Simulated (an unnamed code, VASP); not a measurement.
**SnMo2 in VASP and in the unnamed code**

```
Sn Mo
1.0
     7.62671    0.00000    0.00000
     0.00000    4.98421    0.00000
     0.00000    0.00000    2.83889
Sn Mo
2 4
Cartesian
  3.8134 2.4921 1.4194
  0.0000 0.0000 0.0000
  2.5168 4.9841 1.4194
  6.3302 2.4922 0.0000
  5.1099 0.0001 1.4194
  1.2965 2.4920 0.0000
```

Alike in both runs: functional PBE; k mesh 4 × 4 × 6; occupations gaussian, width 0.1 eV; no spin polarisation.

The unnamed code relaxed the structure, and its values are those at the end. VASP's run is a single point on that final structure, the one shown.

```csv
,VASP,unnamed code
version,VASP 6.6.1,unnamed code
potentials or method,"VASP PAW PBE potentials, release 64 (Sn_d, Mo_sv)","scalar-relativistic, plane waves, PAW"
plane-wave cutoff (eV),520,420
valence electrons in the cell,84,84
```

|  | VASP | unnamed code | unnamed code less VASP |
| --- | --- | --- | --- |
| gap on the k mesh at the Fermi level (eV) | none | none | - |
| pressure (GPa) | 0.2 | 0.0 | -0.25 |
| rms of the force components (eV/Å) | 0.003 | 0.002 | -0.0019 |

A gap of «none» marks a metal or a gap that the smearing closes.

The k mesh is coarse, so the values compare programs but aren't converged.

Cost of the runs:

|  | VASP | unnamed code |
| --- | --- | --- |
| wall time | not given | 6.5 min |
| run on | 1 core | 1 thread |
| processor | Intel Xeon 8259CL | Arm Neoverse V1 |
| launch command | `mpirun -np 1 vasp_std > vasp.out` | `dft run input.yaml --threads 1 --pin off --max-ram 2560MiB --backend cpu --events-out ev --progress --plain --runs-dir out` |

Each run was timed once on a host shared with other jobs, which can slow it. The unnamed code's time covers its whole relaxation, of 24 steps. The unnamed code was a development build. These times show the scale of the cost.
